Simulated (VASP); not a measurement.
# Ga16Bi3As13 (P1) in VASP: single point with PBEsol

Aim: the single point of Ga16Bi3As13 with PBEsol.

Program: VASP 6.6.1. These are calculated values, not measurements. Logs are shortened: lines on timing, memory, paths and dates and some standing lists are left out, and cuts for length are marked.

### 1 The cell of the first run

The typed cell holds 64 atoms: a = 11.563 Å, b = 11.563 Å, c = 11.563 Å, α = 90.00°, β = 90.00°, γ = 90.00°.

### 2 Single point, PBEsol

Input file INCAR:

```
PREC = Accurate
ENCUT = 500
EDIFF = 1E-6
ISMEAR = -1
SIGMA = 0.05
LREAL = Auto
LASPH = True
NELM = 120
ALGO = Normal
ISIF = 2
LWAVE = False
LCHARG = False
GGA = PS
NBANDS = 356
ISYM = -1
GGA_COMPAT = False
```

Input file KPOINTS:

```
explicit points
1
Reciprocal
  0.25000000   0.25000000   0.25000000 1
```

Input file POSCAR:

```
Ga16Bi3As13
1.0
   11.5625852636      0.0000000000      0.0000000000
    0.0000000000     11.5625852636      0.0000000000
    0.0000000000      0.0000000000     11.5625852636
Ga As Bi
32 26 6
Direct
    0.0070650000      0.0119010000      0.9889440000
    0.0095660000      0.9918240000      0.5067480000
    0.0008260000      0.5031660000      0.0191200000
    0.9971970000      0.5003040000      0.4993590000
    0.4982840000      0.0010420000      0.9981090000
    0.5075420000      0.9929360000      0.5089370000
    0.5080830000      0.4909330000      0.0071500000
    0.4996260000      0.5022040000      0.4971900000
    0.2634490000      0.2422400000      0.0072540000
    0.2415630000      0.2573470000      0.5069500000
    0.2414870000      0.7584090000      0.0079160000
    0.2548660000      0.7507340000      0.4979160000
    0.7531160000      0.2493370000      0.9984510000
    0.7400490000      0.2574130000      0.5060340000
    0.7278740000      0.7500190000      0.9983640000
    0.7531850000      0.7486880000      0.4996140000
    0.2421240000      0.9907980000      0.2428950000
    0.2545730000      0.0023450000      0.7503460000
    0.2548240000      0.5002810000      0.2533430000
    0.2500410000      0.5016030000      0.7308520000
    0.7315780000      0.9991910000      0.2492230000
    0.7518980000      0.0007250000      0.7516720000
    0.7515140000      0.5019470000      0.2533390000
    0.7420650000      0.4912780000      0.7414670000
    0.0092750000      0.2573510000      0.2432840000
    0.9879670000      0.2423610000      0.7403300000
    0.0066160000      0.7414130000      0.2636240000
    0.0095370000      0.7581550000      0.7429950000
    0.5094770000      0.2591800000      0.2441970000
    0.4984580000      0.2487600000      0.7518650000
    0.4967720000      0.7482800000      0.2522230000
    0.5080010000      0.7576410000      0.7419090000
    0.1289850000      0.1251910000      0.1224610000
    0.1248650000      0.1237610000      0.6278480000
    0.1291530000      0.6262920000      0.1351270000
    0.1252550000      0.6286300000      0.6158240000
    0.6227040000      0.1279180000      0.1197310000
    0.6251030000      0.1254360000      0.6300230000
    0.6214450000      0.6225790000      0.1305980000
    0.6255880000      0.6249970000      0.6204940000
    0.3783120000      0.3755560000      0.1279000000
    0.3785160000      0.3747440000      0.6212080000
    0.3756580000      0.8748410000      0.1248720000
    0.3757530000      0.8751350000      0.6252820000
    0.8730940000      0.3753460000      0.1288390000
    0.8714950000      0.3746070000      0.6211290000
    0.8761110000      0.8755500000      0.6252220000
    0.3780110000      0.1233150000      0.8747500000
    0.3756710000      0.6250710000      0.3758190000
    0.8728360000      0.1259800000      0.8716920000
    0.8747460000      0.6226990000      0.3782010000
    0.1250990000      0.3801500000      0.3757050000
    0.1285810000      0.8710930000      0.3775260000
    0.1284710000      0.8812540000      0.8726250000
    0.6252040000      0.3804300000      0.3755120000
    0.6257350000      0.3701970000      0.8746600000
    0.6225320000      0.8696180000      0.3780620000
    0.6213640000      0.8807990000      0.8716950000
    0.8766120000      0.8735940000      0.1232830000
    0.3753600000      0.1249510000      0.3746520000
    0.3763030000      0.6264440000      0.8758060000
    0.8751440000      0.1255530000      0.3762080000
    0.8726160000      0.6258520000      0.8735130000
    0.1250130000      0.3716040000      0.8746890000
```

Potentials or basis: VASP PAW PBE potentials, release 64 (Ga_d, As, Bi_d).

The run is started by

```console
$ cat potpaw_PBE.64/Ga_d/POTCAR potpaw_PBE.64/As/POTCAR potpaw_PBE.64/Bi_d/POTCAR > POTCAR
$ mpirun -np 1 vasp_std > vasp.out
```

OUTCAR:

```text
PREC = Accurate
   ENCUT = 500
   EDIFF = 1E-6
   ISMEAR = -1
   LREAL = Auto
   LASPH = True
   NELM = 120
   ISIF = 2
   GGA = PS
   ISYM = -1

 ion  position               nearest neighbor table
   1  0.007  0.012  0.989-  50 2.45  54 2.46  33 2.47  59 2.69
   2  0.010  0.992  0.507-  47 2.46  34 2.46  53 2.46  62 2.66
   3  0.001  0.503  0.019-  45 2.44  35 2.46  63 2.65  64 2.68
   4  0.997  0.500  0.499-  51 2.44  52 2.48  46 2.49  36 2.49
   5  0.498  0.001  0.998-  48 2.44  58 2.47  37 2.49  43 2.51
   6  0.508  0.993  0.509-  44 2.45  57 2.47  38 2.48  60 2.66
[... 56 lines left out ...]
  63  0.873  0.626  0.874-  15 2.64  24 2.65   3 2.65  28 2.67
  64  0.125  0.372  0.875-  20 2.67   9 2.67  26 2.68   3 2.68

IMPORTANT INFORMATION: All symmetrisations will be switched off!
NOSYMM: (Re-)initialisation of all symmetry stuff for point group C_1.

----------------------------------------------------------------------------------------

                                     Primitive cell

  volume of cell :    1545.8411

  direct lattice vectors                    reciprocal lattice vectors
    11.562585264  0.000000000  0.000000000     0.086485849  0.000000000  0.000000000
     0.000000000 11.562585264  0.000000000     0.000000000  0.086485849  0.000000000
     0.000000000  0.000000000 11.562585264     0.000000000  0.000000000  0.086485849

  length of vectors
    11.562585264 11.562585264 11.562585264     0.086485849  0.086485849  0.086485849

  position of ions in fractional coordinates (direct lattice)
     0.007065000  0.011901000  0.988944000
     0.009566000  0.991824000  0.506748000
     0.000826000  0.503166000  0.019120000
     0.997197000  0.500304000  0.499359000
     0.498284000  0.001042000  0.998109000
     0.507542000  0.992936000  0.508937000
[... 56 lines left out ...]
     0.872616000  0.625852000  0.873513000
     0.125013000  0.371604000  0.874689000

  ion indices of the primitive-cell ions
   primitive index   ion index
                 1           1
                 2           2
                 3           3
                 4           4
                 5           5
                 6           6
[... 56 lines left out ...]
                63          63
                64          64

----------------------------------------------------------------------------------------

 KPOINTS: explicit points

Read explicit list of k-points.

 Found      1 k-points:

 Following reciprocal coordinates:
            Coordinates               Weight
  0.250000  0.250000  0.250000      1.000000
   k-points           NKPTS =      1   k-points in BZ     NKDIM =      1   number of bands    NBANDS=    356
   number of dos      NEDOS =    301   number of ions     NIONS =     64
   total plane-waves  NPLWV = 592704
   dimension x,y,z NGX =    84 NGY =   84 NGZ =   84
   dimension x,y,z NGXF=   168 NGYF=  168 NGZF=  168
   ions per type =              32  26   6
   NGX,Y,Z   is equivalent  to a cutoff of  12.08, 12.08, 12.08 a.u.
   NGXF,Y,Z  is equivalent  to a cutoff of  24.15, 24.15, 24.15 a.u.
 SYSTEM =  unknown system
   PREC   = accura    normal or accurate (medium, high low for compatibility)
   ISTART =      0    job   : 0-new  1-cont  2-samecut
   ICHARG =      2    charge: 1-file 2-atom 10-const
   ISPIN  =      1    spin polarized calculation?
   LNONCOLLINEAR =      F non collinear calculations
   LSORBIT =      F    spin-orbit coupling
   LASPH  =      T    aspherical Exc in radial PAW
   ENCUT  =  500.0 eV  36.75 Ry    6.06 a.u.  21.08 21.08 21.08*2*pi/ulx,y,z
   NELM   =    120;   NELMIN=  2; NELMDL= -5     # of ELM steps
   EDIFF  = 0.1E-05   stopping-criterion for ELM
   LREAL  =      T    real-space projection
   EDIFFG = 0.1E-04   stopping-criterion for IOM
   NSW    =      0    number of steps for IOM
   IBRION =     -1    ionic relax: 0-MD 1-quasi-New 2-CG
   NFREE  =      0    steps in history (QN), initial steepest desc. (CG)
   ISIF   =      2    stress and relaxation
   ISYM   =     -1    0-nonsym 1-usesym 2-fastsym
   POTIM  = 0.5000    time-step for ionic-motion
   TEBEG  =    0.0;   TEEND  =   0.0 temperature during run
   PSTRESS=    0.0 pullay stress
   NELECT =     636.0000    total number of electrons
   NUPDOWN=      -1.0000    fix difference up-down
   EMIN   =  10.00;   EMAX   =-10.00  energy-range for DOS
   EFERMI =   0.00;   METHOD = LEGACY
   ISMEAR =    -1;   SIGMA  =   0.05  broadening in eV -4-tet -1-fermi 0-gaus
   EFERMI_NEDOS =   21; number of points for ismear=-14 and -15
   IALGO  =     38    algorithm
   IMIX   =      4    mixing-type and parameters
     AMIX     =   0.40;   BMIX     =  1.00
     AMIX_MAG =   1.60;   BMIX_MAG =  1.00
  volume/ion in A,a.u.               =      24.15       163.00
  Fermi-wavevector in a.u.,A,eV,Ry     =   1.217603  2.300935 20.171402  1.482556
  Thomas-Fermi vector in A             =   2.352917
   LORBIT       =      0    0 simple, 1 ext, 2 COOP (PROOUT), +10 PAW based schemes
   GGA     = PS    functional components
   LHFCALC =     F    Hartree Fock is set to
   AEXX    =    0.0000 exact exchange contribution
   IVDW    =     0    specifies the selected vdW correction
   LEPSILON=     F    determine dielectric tensor
   LRPA    =     F    only Hartree local field effects (RPA)
 non-spin polarized calculation
  energy-cutoff  :      500.00
  volume of cell :     1545.84
 maximum number of plane-waves:     39249
 NGX is ok and might be reduce to    84

 number of electron     635.9999986 magnetization

 Free energy of the ion-electron system (eV)
  ---------------------------------------------------
  ext. energy  EPLUGINS =         0.00000000
  ---------------------------------------------------
  free energy    TOTEN  =      -279.65620879 eV

  energy without entropy =     -279.65542756  energy(sigma->0) =     -279.65581817

 E-fermi :   4.3267     XC(G=0):  -9.6786

 val. band max:        3.9276954089   @ k =   0.2500   0.2500   0.2500
 cond. band min:       4.7139091225   @ k =   0.2500   0.2500   0.2500
 fundamental gap:      0.7862137136
 Fermi energy:         4.3267311162

 k-point     1 :       0.2500    0.2500    0.2500
  band No.  band energies     occupation
      1     -18.0665      2.00000
      2     -18.0634      2.00000
      3     -18.0595      2.00000
      4     -18.0569      2.00000
      5     -18.0526      2.00000
      6     -18.0459      2.00000
[... 322 lines left out ...]
    329       5.8507      0.00000
    330       5.9025      0.00000
 [bands above 330 left out]

------------------------ aborting loop because EDIFF is reached ----------------------------------------

  FORCE on cell =-STRESS in cart. coord.  units (eV):
  Direction    XX          YY          ZZ          XY          YZ          ZX
  --------------------------------------------------------------------------------------
  -------------------------------------------------------------------------------------
  Total        0.6819466      0.7054622      1.0411262     -7.8147110     -8.1382771     -7.7619216
  in kB        0.7067993      0.7311719      1.0790687     -8.0995084     -8.4348665     -8.0447952
  external PRESSURE =       0.8390133 kB  Pullay stress =       0.0000000 kB

 VOLUME and BASIS-vectors are now :
 -----------------------------------------------------------------------------
  energy-cutoff  :      500.00
  volume of cell :     1545.84
      direct lattice vectors                 reciprocal lattice vectors
    11.562585264  0.000000000  0.000000000     0.086485849  0.000000000  0.000000000
     0.000000000 11.562585264  0.000000000     0.000000000  0.086485849  0.000000000
     0.000000000  0.000000000 11.562585264     0.000000000  0.000000000  0.086485849

 POSITION                                       TOTAL-FORCE (eV/Angst)
 -----------------------------------------------------------------------------------
      0.08169      0.13761     11.43475        -0.004673     -0.005842      0.006679
      0.11061     11.46805      5.85932        -0.003528      0.005585     -0.009561
      0.00955      5.81790      0.22108         0.001492     -0.001307     -0.009190
     11.53018      5.78481      5.77388        -0.001175      0.002034      0.003774
      5.76145      0.01205     11.54072        -0.002140      0.001102      0.002019
      5.86850     11.48091      5.88463         0.000876      0.004917     -0.004962
[... 56 lines left out ...]
     10.08970      7.23647     10.10007        -0.006028     -0.006606     -0.003620
      1.44547      4.29670     10.11367         0.005297     -0.003819     -0.004676
 -----------------------------------------------------------------------------------
    total drift:                               -0.005969     -0.007934      0.020928

  FREE ENERGIE OF THE ION-ELECTRON SYSTEM (eV)
  ---------------------------------------------------
  free  energy   TOTEN  =      -279.6562087903 eV

  energy  without entropy=     -279.6554275581  energy(sigma->0) =     -279.65581817
```

Run time: 42 min. Hardware: 1 thread of Intel Xeon 8259CL, shared host; peak memory 1.3 GiB.

Results:

| Quantity | Value |
| --- | --- |
| Free energy | -279.6562 eV |
| Pressure | 0.1 GPa |
| Largest force | 0.018 eV/Å |
| Band gap on the k mesh | 0.79 eV |

Forces in eV/Å, atoms in the order of the input:
```
Ga  -0.005 -0.006  0.007
Ga  -0.004  0.006 -0.010
Ga   0.001 -0.001 -0.009
Ga  -0.001  0.002  0.004
Ga  -0.002  0.001  0.002
Ga   0.001  0.005 -0.005
Ga  -0.001  0.006 -0.004
Ga  -0.002 -0.001  0.002
Ga  -0.004  0.006 -0.002
Ga   0.003 -0.002 -0.004
Ga   0.001 -0.002 -0.001
Ga   0.002 -0.002  0.004
Ga   0.001 -0.001  0.002
Ga   0.003  0.001  0.000
Ga   0.011  0.002  0.003
Ga   0.001  0.004 -0.003
Ga   0.005  0.007  0.007
Ga  -0.002 -0.001  0.003
Ga  -0.002  0.003 -0.002
Ga   0.001  0.001  0.013
Ga   0.013  0.006  0.005
Ga   0.003  0.001 -0.006
Ga   0.003 -0.003  0.002
Ga   0.003  0.009  0.009
Ga  -0.001 -0.006  0.005
Ga   0.006  0.005  0.002
Ga  -0.004  0.006 -0.006
Ga  -0.001  0.000  0.000
Ga  -0.001 -0.007  0.007
Ga  -0.002  0.001  0.000
Ga  -0.002  0.002  0.002
Ga  -0.002 -0.004  0.000
As  -0.004 -0.002  0.002
As   0.001  0.003  0.001
As   0.015 -0.010 -0.001
As  -0.006  0.003  0.003
As   0.000  0.000  0.000
As   0.001 -0.002  0.001
As   0.003  0.002 -0.004
As  -0.001  0.001  0.001
As  -0.005  0.002  0.000
As   0.006 -0.002 -0.002
As   0.008 -0.001 -0.001
As  -0.002 -0.004  0.003
As  -0.007  0.003 -0.002
As   0.003 -0.003 -0.007
As  -0.011 -0.011  0.008
As   0.000  0.001 -0.002
As  -0.002  0.000 -0.006
As  -0.001  0.000 -0.002
As  -0.003 -0.003  0.004
As   0.001 -0.002 -0.003
As  -0.004  0.005 -0.007
As   0.008 -0.001 -0.008
As   0.002  0.004 -0.002
As  -0.001  0.001 -0.002
As   0.000  0.000 -0.002
As   0.004 -0.003  0.004
Bi  -0.006  0.003  0.005
Bi  -0.015 -0.001  0.006
Bi  -0.005 -0.006 -0.001
Bi  -0.002 -0.006 -0.004
Bi  -0.006 -0.007 -0.004
Bi   0.005 -0.004 -0.005
```

Caveat: the PAW data sets were made with another functional, which shifts forces and pressure a little; spin-orbit coupling is left out, which moves the levels of the heavy elements; a shifted mesh leaves out Γ, where band edges can lie.
